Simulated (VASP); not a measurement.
Here is a VASP 6.6.1 calculation.

Contents of INCAR:

```
PREC = Accurate
ENCUT = 600
EDIFF = 1E-6
ISMEAR = 0
SIGMA = 0.15
LREAL = False
LASPH = True
NELM = 120
ALGO = Normal
ISIF = 2
LWAVE = False
LCHARG = False
GGA = PE
NBANDS = 41
GGA_COMPAT = False
```

Contents of KPOINTS:

```
regular mesh
0
Gamma
  3 3 1
```

POSCAR

```
LuPbSe3Br
1.0
    4.2720859440     -0.0000000028      0.0000000000
   -2.1360429696      3.6997349561      0.0000000000
    0.0000000000      0.0000000000     11.0034482055
Lu Pb Se Br
1 1 3 1
Direct
    0.0000000000      0.0000000000      0.9969966603
    0.6666666667      0.3333333333      0.3465080413
    0.6666666667      0.3333333333      0.8839047730
    0.3333333333      0.6666666667      0.1392780543
    0.0000000000      0.0000000000      0.4710119006
    0.3333333333      0.6666666667      0.6622995505
```

Potentials or basis: VASP PAW PBE potentials, release 64 (Lu, Pb_d, Se, Br).

Run with:

```sh
$ cat potpaw_PBE.64/Lu/POTCAR potpaw_PBE.64/Pb_d/POTCAR potpaw_PBE.64/Se/POTCAR potpaw_PBE.64/Br/POTCAR > POTCAR
$ mpirun -np 1 vasp_std > vasp.out
```

(1) What does it give for the band gap on the k mesh?

(2) What does it give for the pressure?

(3) What does it give for the largest force?

Results:

(1) 0.53 eV.

(2) 0.1 GPa.

(3) 0.086 eV/Å.

Caveat: the k points lie up to 0.57 Å⁻¹ apart; spin-orbit coupling is left out, which moves the levels of the heavy elements.

The PBE single point behind this (6 atoms in its input) needed 46 s of wall time on one MPI rank of Intel Xeon 8481C. The host was shared with other jobs.
